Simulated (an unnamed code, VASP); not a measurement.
## Pt: VASP beside the unnamed code

```
CELL_PARAMETERS angstrom
0.09925 2.09414 2.09414
2.09414 0.09925 2.09414
2.09414 2.09414 0.09925
ATOMIC_POSITIONS crystal
Pt 0.00000 0.00000 0.00000
```

Change from the starting cell: equal engineering shear yz, xz and xy +0.0500, equal normal strain along x, y and z +0.0300.

Alike in both runs: task single point; functional PBE; k mesh 20 × 20 × 20; occupations gaussian, width 0.15 eV; no spin polarisation.

```csv
,VASP,unnamed code
version,VASP 6.6.1,unnamed code
potentials or method,"VASP PAW PBE potentials, release 64 (Pt)","scalar-relativistic, plane waves, PAW"
plane-wave cutoff (eV),520,420
valence electrons in the cell,10,18
```

|  | VASP | unnamed code | unnamed code less VASP |
| --- | --- | --- | --- |
| gap on the k mesh at the Fermi level (eV) | none | none | - |
| pressure (GPa) | -16.1 | -15.8 | +0.29 |
| traceless stress, the component that is largest in VASP (GPa) | -1.75 | -1.73 | +0.018 |

A gap of «none» marks a metal or a gap that the smearing closes. The functional is the same, so the differences come from potentials, cutoffs and numerics. VASP's potentials hold 10 valence electrons a cell and the unnamed code's 18, so a difference there can come from the potentials and not from the codes.

Neither program's run includes spin-orbit coupling.

How long it took:

- unnamed code: 17 s of wall time on 1 thread of an Arm Neoverse N1, started by `dft run input.yaml --threads 1 --pin off --max-ram 2048MiB --backend cpu --events-out ev --progress --plain --runs-dir out`.

Each time is that of a single run on a shared host, so it is rough. A run may also have computed things that aren't shown. The unnamed code was a development build.
